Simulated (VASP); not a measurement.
# Co (Im-3m) in VASP: notebook

The runs below take Co through relaxation of cell and atoms, single point, with revPBE.

All numbers are computed with VASP 6.6.1; they aren't measurements. Logs are shortened: lines on timing, memory, paths and dates and some standing lists are left out, and cuts for length are marked.

## Step 1: The cell of the first run

Symmetry: Im-3m, No. 229, cubic system. Conventional cell: a = 2.808 Å, b = 2.808 Å, c = 2.808 Å, α = 90.00°, β = 90.00°, γ = 90.00°. Co (site symmetry m-3m) has 14 Co at 2.43 to 2.81 Å within 3.2 Å.

## Step 2: Relaxation of cell and atoms, revPBE

The input, INCAR:

```
SYSTEM = Co
PREC = Accurate ; ENCUT = 600
EDIFF = 1E-6 ; ISMEAR = -1
SIGMA = 0.1 ; LREAL = .False.
LASPH = .True. ; NELM = 60
ALGO = Normal ; ISIF = 3
LWAVE = .False. ; LCHARG = .False.
GGA = RE ; IBRION = 2
NSW = 80 ; EDIFFG = -0.01
```

The input, KPOINTS:

```
Automatic mesh
0
Gamma
  16 16 16
  0 0 0
```

The input, POSCAR:

```
Co
1.0
   -1.4041371717      1.4041371717      1.4041371717
    1.4041371717     -1.4041371717      1.4041371717
    1.4041371717      1.4041371717     -1.4041371717
Co
1
Direct
    0.0000000000      0.0000000000      0.0000000000
```

Potentials or basis: VASP PAW PBE potentials, release 64 (Co).

Run with:

```sh
> cat potpaw_PBE.64/Co/POTCAR > POTCAR
> mpirun -np 1 vasp_std > vasp.out
```

OUTCAR:

```text
SYSTEM = Co
   PREC = Accurate
   ENCUT = 600
   EDIFF = 1E-6
   ISMEAR = -1
   LREAL = .False.
   LASPH = .True.
   NELM = 60
   ISIF = 3
   GGA = RE
   IBRION = 2
   NSW = 80
   EDIFFG = -0.01

 ion  position               nearest neighbor table
   1  0.000  0.000  0.000-

  LATTYP: Found a body centered cubic cell.
 ALAT       =     2.8082743434

  Lattice vectors:

 A1 = (  -1.4041371717,   1.4041371717,   1.4041371717)
 A2 = (   1.4041371717,  -1.4041371717,   1.4041371717)
 A3 = (   1.4041371717,   1.4041371717,  -1.4041371717)

Analysis of symmetry for initial positions (statically):
=====================================================================
 Subroutine PRICEL returns:
 Original cell was already a primitive cell.

 Routine SETGRP: Setting up the symmetry group for a
 body centered cubic supercell.

 Subroutine GETGRP returns: Found 48 space group operations
 (whereof 48 operations were pure point group operations)
 out of a pool of 48 trial point group operations.

The static configuration has the point symmetry O_h .

Analysis of symmetry for dynamics (positions and initial velocities):
=====================================================================
 Subroutine PRICEL returns:
 Original cell was already a primitive cell.

 Routine SETGRP: Setting up the symmetry group for a
 body centered cubic supercell.

 Subroutine GETGRP returns: Found 48 space group operations
 (whereof 48 operations were pure point group operations)
 out of a pool of 48 trial point group operations.

The dynamic configuration has the point symmetry O_h .

 Subroutine INISYM returns: Found 48 space group operations
 (whereof 48 operations are pure point group operations),
 and found     1 'primitive' translations

----------------------------------------------------------------------------------------

                                     Primitive cell

  volume of cell :      11.0736

  direct lattice vectors                    reciprocal lattice vectors
    -1.404137172  1.404137172  1.404137172     0.000000000  0.356090566  0.356090566
     1.404137172 -1.404137172  1.404137172     0.356090566  0.000000000  0.356090566
     1.404137172  1.404137172 -1.404137172     0.356090566  0.356090566  0.000000000

  length of vectors
     2.432036922  2.432036922  2.432036922     0.503588108  0.503588108  0.503588108

  position of ions in fractional coordinates (direct lattice)
     0.000000000  0.000000000  0.000000000

  ion indices of the primitive-cell ions
   primitive index   ion index
                 1           1

----------------------------------------------------------------------------------------

 KPOINTS: Automatic mesh

Automatic generation of k-mesh.
 Grid dimensions read from file:
 generate k-points for:   16   16   16

 Generating k-lattice:

  Cartesian coordinates                     Fractional coordinates (reciprocal lattice)
     0.000000000  0.022255660  0.022255660     0.062500000  0.000000000  0.000000000
     0.022255660  0.000000000  0.022255660     0.000000000  0.062500000  0.000000000
     0.022255660  0.022255660  0.000000000     0.000000000  0.000000000  0.062500000

  Length of vectors
     0.031474257  0.031474257  0.031474257

  Shift w.r.t. Gamma in fractional coordinates (k-lattice)
     0.000000000  0.000000000  0.000000000

 Subroutine IBZKPT returns following result:
 ===========================================

 Found    145 irreducible k-points:

 Following reciprocal coordinates:
            Coordinates               Weight
  0.000000  0.000000  0.000000      1.000000
  0.062500  0.000000  0.000000     12.000000
  0.125000  0.000000  0.000000     12.000000
  0.187500  0.000000  0.000000     12.000000
  0.250000  0.000000  0.000000     12.000000
  0.312500  0.000000  0.000000     12.000000
[... 16 lines left out ...]
  0.187500  0.187500  0.000000     24.000000
  0.250000  0.187500  0.000000     48.000000
 [... further k-points ...]
   k-points           NKPTS =    145   k-points in BZ     NKDIM =    145   number of bands    NBANDS=      8
   number of dos      NEDOS =    301   number of ions     NIONS =      1
   total plane-waves  NPLWV =   8000
   dimension x,y,z NGX =    20 NGY =   20 NGZ =   20
   dimension x,y,z NGXF=    40 NGYF=   40 NGZF=   40
   ions per type =               1
   NGX,Y,Z   is equivalent  to a cutoff of  13.67, 13.67, 13.67 a.u.
   NGXF,Y,Z  is equivalent  to a cutoff of  27.34, 27.34, 27.34 a.u.
 SYSTEM =  Co
   PREC   = accura    normal or accurate (medium, high low for compatibility)
   ISTART =      0    job   : 0-new  1-cont  2-samecut
   ICHARG =      2    charge: 1-file 2-atom 10-const
   ISPIN  =      1    spin polarized calculation?
   LNONCOLLINEAR =      F non collinear calculations
   LSORBIT =      F    spin-orbit coupling
   LASPH  =      T    aspherical Exc in radial PAW
   ENCUT  =  600.0 eV  44.10 Ry    6.64 a.u.   4.86  4.86  4.86*2*pi/ulx,y,z
   NELM   =     60;   NELMIN=  2; NELMDL= -5     # of ELM steps
   EDIFF  = 0.1E-05   stopping-criterion for ELM
   LREAL  =      F    real-space projection
   EDIFFG = -.1E-01   stopping-criterion for IOM
   NSW    =     80    number of steps for IOM
   IBRION =      2    ionic relax: 0-MD 1-quasi-New 2-CG
   NFREE  =      1    steps in history (QN), initial steepest desc. (CG)
   ISIF   =      3    stress and relaxation
   ISYM   =      2    0-nonsym 1-usesym 2-fastsym
   POTIM  = 0.5000    time-step for ionic-motion
   TEBEG  =    0.0;   TEEND  =   0.0 temperature during run
   PSTRESS=    0.0 pullay stress
   NELECT =       9.0000    total number of electrons
   NUPDOWN=      -1.0000    fix difference up-down
   EMIN   =  10.00;   EMAX   =-10.00  energy-range for DOS
   EFERMI =   0.00;   METHOD = LEGACY
   ISMEAR =    -1;   SIGMA  =   0.10  broadening in eV -4-tet -1-fermi 0-gaus
   EFERMI_NEDOS =   21; number of points for ismear=-14 and -15
   IALGO  =     38    algorithm
   IMIX   =      4    mixing-type and parameters
     AMIX     =   0.40;   BMIX     =  1.00
     AMIX_MAG =   1.60;   BMIX_MAG =  1.00
  volume/ion in A,a.u.               =      11.07        74.73
  Fermi-wavevector in a.u.,A,eV,Ry     =   1.527775  2.887077 31.757320  2.334097
  Thomas-Fermi vector in A             =   2.635625
   LORBIT       =      0    0 simple, 1 ext, 2 COOP (PROOUT), +10 PAW based schemes
   GGA     = RE    functional components
   LHFCALC =     F    Hartree Fock is set to
   AEXX    =    0.0000 exact exchange contribution
   IVDW    =     0    specifies the selected vdW correction
   LEPSILON=     F    determine dielectric tensor
   LRPA    =     F    only Hartree local field effects (RPA)
 conjugate gradient relaxation of ions
 non-spin polarized calculation
  energy-cutoff  :      600.00
  volume of cell :       11.07
 maximum number of plane-waves:       380
   NGX =  9   NGY =  9   NGZ =  9

--------------------------------------- Ionic step        1  -------------------------------------------

 number of electron       9.0000002 magnetization

 Free energy of the ion-electron system (eV)
  ---------------------------------------------------
  ext. energy  EPLUGINS =         0.00000000
  ---------------------------------------------------
  free energy    TOTEN  =        -6.22063590 eV

  energy without entropy =       -6.10174582  energy(sigma->0) =       -6.16119086

 E-fermi :   9.8716     XC(G=0): -13.2131

 val. band max:        9.8646911426   @ k =  -0.4375   0.4375   0.3750
 cond. band min:       9.8747414330   @ k =   0.3125   0.1250   0.0000
 fundamental gap:      0.0100502904
 Fermi energy:         9.8715989312

 k-point     1 :       0.0000    0.0000    0.0000
  band No.  band energies     occupation
      1       1.2781      2.00000
      2       8.1729      2.00000
      3       8.1729      2.00000
      4       8.1729      2.00000
      5       9.6104      1.86320
      6       9.6104      1.86320
      7      35.4509      0.00000
      8      35.4509      0.00000

 k-point     2 :       0.0625    0.0000    0.0000
  band No.  band energies     occupation
      1       1.4403      2.00000
      2       8.1304      2.00000
      3       8.1685      2.00000
      4       8.2545      2.00000
      5       9.5671      1.90917
      6       9.6138      1.85890
      7      34.3502      0.00000
      8      35.2072      0.00000

 k-point     3 :       0.1250    0.0000    0.0000
  band No.  band energies     occupation
      1       1.9165      2.00000
      2       8.0106      2.00000
      3       8.1421      2.00000
      4       8.4919      2.00000
      5       9.4685      1.96509
      6       9.6248      1.84374
      7      31.8739      0.00000
      8      34.3241      0.00000
[... 279 lines left out ...]
 VOLUME and BASIS-vectors are now :
 -----------------------------------------------------------------------------
  energy-cutoff  :      600.00
  volume of cell :       10.39
      direct lattice vectors                 reciprocal lattice vectors
    -1.374614543  1.374614543  1.374614543     0.000000000  0.363738331  0.363738331
     1.374614543 -1.374614543  1.374614543     0.363738331  0.000000000  0.363738331
     1.374614543  1.374614543 -1.374614543     0.363738331  0.363738331  0.000000000

 POSITION                                       TOTAL-FORCE (eV/Angst)
 -----------------------------------------------------------------------------------
      0.00000      0.00000      2.74923         0.000000     -0.000000     -0.000000
 -----------------------------------------------------------------------------------
    total drift:                               -0.000000     -0.000000      0.000000

  FREE ENERGIE OF THE ION-ELECTRON SYSTEM (eV)
  ---------------------------------------------------
  free  energy   TOTEN  =        -6.2194889929 eV

  energy  without entropy=       -6.1087762313  energy(sigma->0) =       -6.16413261

--------------------------------------- Ionic step        3  -------------------------------------------

 number of electron       9.0000005 magnetization

 Free energy of the ion-electron system (eV)
  ---------------------------------------------------
  ext. energy  EPLUGINS =         0.00000000
  ---------------------------------------------------
  free energy    TOTEN  =        -6.22754660 eV

  energy without entropy =       -6.11268995  energy(sigma->0) =       -6.17011827

 E-fermi :  10.3263     XC(G=0): -13.3968

 val. band max:       10.3196786378   @ k =  -0.4375   0.4375   0.3750
 cond. band min:      10.3324381893   @ k =  -0.4375  -0.4375   0.2500
 fundamental gap:      0.0127595515
 Fermi energy:        10.3262520634

 k-point     1 :       0.0000    0.0000    0.0000
  band No.  band energies     occupation
      1       1.5339      2.00000
      2       8.5510      2.00000
      3       8.5510      2.00000
      4       8.5510      2.00000
      5      10.0527      1.87816
      6      10.0527      1.87816
      7      36.2129      0.00000
      8      36.2129      0.00000

 k-point     2 :       0.0625    0.0000    0.0000
  band No.  band energies     occupation
      1       1.6999      2.00000
      2       8.5063      2.00000
      3       8.5462      2.00000
      4       8.6363      2.00000
      5      10.0069      1.92115
      6      10.0562      1.87410
      7      35.1342      0.00000
      8      35.9774      0.00000

 k-point     3 :       0.1250    0.0000    0.0000
  band No.  band energies     occupation
      1       2.1872      2.00000
      2       8.3805      2.00000
      3       8.5180      2.00000
      4       8.8845      2.00000
      5       9.9033      1.97131
      6      10.0678      1.85967
      7      32.6857      0.00000
      8      35.1170      0.00000
[... 244 lines left out ...]
 VOLUME and BASIS-vectors are now :
 -----------------------------------------------------------------------------
  energy-cutoff  :      600.00
  volume of cell :       10.74
      direct lattice vectors                 reciprocal lattice vectors
    -1.389703365  1.389703365  1.389703365     0.000000000  0.359789011  0.359789011
     1.389703365 -1.389703365  1.389703365     0.359789011  0.000000000  0.359789011
     1.389703365  1.389703365 -1.389703365     0.359789011  0.359789011  0.000000000

 POSITION                                       TOTAL-FORCE (eV/Angst)
 -----------------------------------------------------------------------------------
      0.00000      0.00000     -0.00000        -0.000000     -0.000000     -0.000000
 -----------------------------------------------------------------------------------
    total drift:                               -0.000000     -0.000000      0.000000

  FREE ENERGIE OF THE ION-ELECTRON SYSTEM (eV)
  ---------------------------------------------------
  free  energy   TOTEN  =        -6.2275465962 eV

  energy  without entropy=       -6.1126899535  energy(sigma->0) =       -6.17011827

 reached required accuracy - stopping structural energy minimisation
```

Run time: 55 s. Hardware: 1 thread of AMD EPYC 7R43 (Zen 3), shared host; peak memory 0.11 GiB.

What came out:

```
Free energy                            : -6.2275 eV
Relaxed volume                         : 10.74 Å³/atom
Relaxed cell                           : a = 2.407 Å, b = 2.407 Å, c = 2.407 Å, α = 109.47°, β = 109.47°, γ = 109.47°
Space group after relaxing (to 0.05 Å) : Im-3m (No. 229)
Energy gained by relaxing              : 6.9 meV/atom
Ionic steps                            : 3
Pressure after relaxing                : 0.0 GPa
```

The path:
| step | energy change (eV) | largest force (eV/Å) | pressure (GPa) | volume (Å³) |
| --- | --- | --- | --- | --- |
| 1 | 0.0000 | 0.0000 | -6.31 | 11.07 |
| 2 | 0.0011 | 0.0000 | 7.76 | 10.39 |
| 3 | -0.0069 | 0.0000 | -0.01 | 10.74 |

Final structure:
```cif
data_structure
_symmetry_space_group_name_H-M 'P 1'
_symmetry_Int_Tables_number 1
_cell_length_a 2.4070
_cell_length_b 2.4070
_cell_length_c 2.4070
_cell_angle_alpha 109.471
_cell_angle_beta 109.471
_cell_angle_gamma 109.471
_cell_volume 10.74
loop_
_atom_site_label
_atom_site_type_symbol
_atom_site_fract_x
_atom_site_fract_y
_atom_site_fract_z
_atom_site_occupancy
Co1 Co 0.00000 0.00000 0.00000 1
```

Caveat: the PAW data sets were made with another functional, which shifts forces and pressure a little; the run has no spin polarisation. Spin polarisation is off, so any magnetic state and its effect on volume and gap are missing.

## Step 3: Single point, revPBE

This run uses another cell than the first one, of 10.77 Å³/atom, 0.972 times its volume.

The input, INCAR:

```
PREC     = Accurate       # precision mode
ENCUT    = 520            # plane-wave cutoff, eV
EDIFF    = 1E-7           # SCF threshold, eV
ISMEAR   = -1             # smearing method
SIGMA    = 0.1            # smearing width, eV
LREAL    = F              # projectors in reciprocal space
LASPH    = T              # aspherical terms in the spheres
NELM     = 100            # most SCF steps
ALGO     = Normal         # electronic algorithm
ISIF     = 2              # what is computed and relaxed
LWAVE    = F              # write WAVECAR
LCHARG   = F              # write CHGCAR
GGA      = RE             # functional
NBANDS   = 10             # bands
```

The input, KPOINTS:

```
regular mesh
0
Gamma
  26 26 26
```

The input, POSCAR:

```
Co
1.0
   -1.3911307482      1.3911307482      1.3911307482
    1.3911307482     -1.3911307482      1.3911307482
    1.3911307482      1.3911307482     -1.3911307482
Co
1
Direct
    0.0000000000      0.0000000000      0.0000000000
```

Potentials or basis: VASP PAW PBE potentials, release 64 (Co).

Run with:

```sh
> cat potpaw_PBE.64/Co/POTCAR > POTCAR
> mpirun -np 1 vasp_std > vasp.out
```

It took 92 s on 1 thread of AMD EPYC 7R43 (Zen 3), shared host; peak memory 0.13 GiB.

It converged, with:

```
Free energy : -6.2277 eV
Pressure    : -0.6 GPa
```

Levels at points of the mesh, in eV from the Fermi level:
```tsv
k point	band 2	band 3	band 4	band 5	band 6	band 7	band 8	band 9
(0.00, 0.00, 0.00)	-1.77	-1.77	-1.77	-0.27	-0.27	25.85	25.85	25.85
(0.50, 0.00, 0.00)	-2.86	-0.31	-0.08	0.42	0.86	7.57	19.00	20.81
(0.50, 0.50, 0.50)	-4.16	0.60	0.60	0.60	10.18	10.18	10.18	16.21
```

Caveat: the PAW data sets were made with another functional, which shifts forces and pressure a little; the run has no spin polarisation.

## Step 4: Single point, revPBE, collinear spin, ferromagnetic start

This run uses another cell than the first one, of 11.36 Å³/atom, 1.025 times its volume.

The input, INCAR:

```
SYSTEM = Co
  PREC = Accurate
  ENCUT = 520
  EDIFF = 1E-6
  ISMEAR = -1
  SIGMA = 0.05
  LREAL = .False.
  LASPH = .True.
  NELM = 150
  ALGO = Normal
  ISIF = 2
  LWAVE = .False.
  LCHARG = .False.
  ISPIN = 2
  MAGMOM = 1.879
  LORBIT = 11
  LMAXMIX = 4
  GGA = RE
  NBANDS = 14
```

The input, KPOINTS:

```
Automatic mesh
0
Gamma
  25 25 25
  0 0 0
```

The input, POSCAR:

```
Co
1.0
   -1.4159419443      1.4159419443      1.4159419443
    1.4159419443     -1.4159419443      1.4159419443
    1.4159419443      1.4159419443     -1.4159419443
Co
1
Direct
    0.0000000000      0.0000000000      0.0000000000
```

Run with:

```sh
> cat potpaw_PBE.64/Co/POTCAR > POTCAR
> mpirun -np 1 vasp_std > vasp.out
```

Run time: 3.5 min. Hardware: 1 thread of AMD EPYC 7R13, shared host; peak memory 0.19 GiB.

The run converged. Its results:

| Property | Result |
| --- | --- |
| Free energy | -6.5530 eV |
| Pressure | -0.7 GPa |
| Net moment | 1.77 μB per cell |
| Site moments | Co +1.80 μB |
| Valence electrons inside the program's atomic spheres | Co 8.18 |

Levels at points of the mesh, in eV from the Fermi level:
Spin up:
| k point | band 3 | band 4 | band 5 | band 6 | band 7 | band 8 |
| --- | --- | --- | --- | --- | --- | --- |
| (0.00, 0.00, 0.00) | -3.04 | -3.04 | -2.05 | -2.05 | 24.91 | 24.91 |
Spin down:
```
           k point  band 2  band 3  band 4  band 5  band 6  band 7
(0.00, 0.00, 0.00)   -1.45   -1.45   -1.45    0.35    0.35   24.59
```

Caveat: the PAW data sets were made with another functional, which shifts forces and pressure a little.

(Continued in part 2 of 2.)
